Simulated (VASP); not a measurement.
The system is GdTl.

```
Gd Tl
1.0
     7.62713    0.00000    0.00000
     0.00000    3.81356    0.00000
     0.00000    0.00000    3.81356
Gd Tl
2 2
Direct
  0.00000 0.00000 0.00000
  0.50000 0.00000 0.00000
  0.25000 0.50000 0.50000
  0.75000 0.50000 0.50000
```

Base run:

| Quantity | Value |
| --- | --- |
| Program | VASP 6.6.1 |
| Functional | PBEsol |
| Potentials or basis | VASP PAW PBE potentials, release 64 (Gd, Tl_d) |
| Cutoff | 520 eV |
| k mesh | 4 × 7 × 7 |
| Occupations | fermi-dirac, width 0.1 eV |
| Spin | collinear spin, ferromagnetic start |
| Starting moments | [7.0, 7.0, 0.0, 0.0] μB |

Its results: pressure -1.6 GPa; net moment 14.44 μB per cell; site moments Gd +6.82; Tl -0.02 μB.

Question: The run is repeated on the same cell with these changes: spin from collinear spin, ferromagnetic start to collinear spin, antiferromagnetic start; moments at the start from [7.0, 7.0, 0.0, 0.0] to [7.0, -7.0, 0.0, 0.0]. What comes out?

Answer: Pressure -1.6 GPa; net moment 0.00 μB per cell; site moments Gd +6.84, -6.84; Tl +0.00 μB.

Caveats: the PAW data sets were made with another functional, which shifts forces and pressure a little; the antiferromagnetic order is the one typed at the start, and another may lie lower (at least some runs).

Cost: of two timed runs behind this (PBEsol single point; inputs of 4 atoms), the shorter took 12 min of wall time and the longer 14 min, on one MPI rank of Intel Xeon 8481C or Intel Xeon Platinum 8488C (Sapphire Rapids). Launch command: `mpirun -np 1 vasp_std > vasp.out`. The hosts were shared with other jobs.
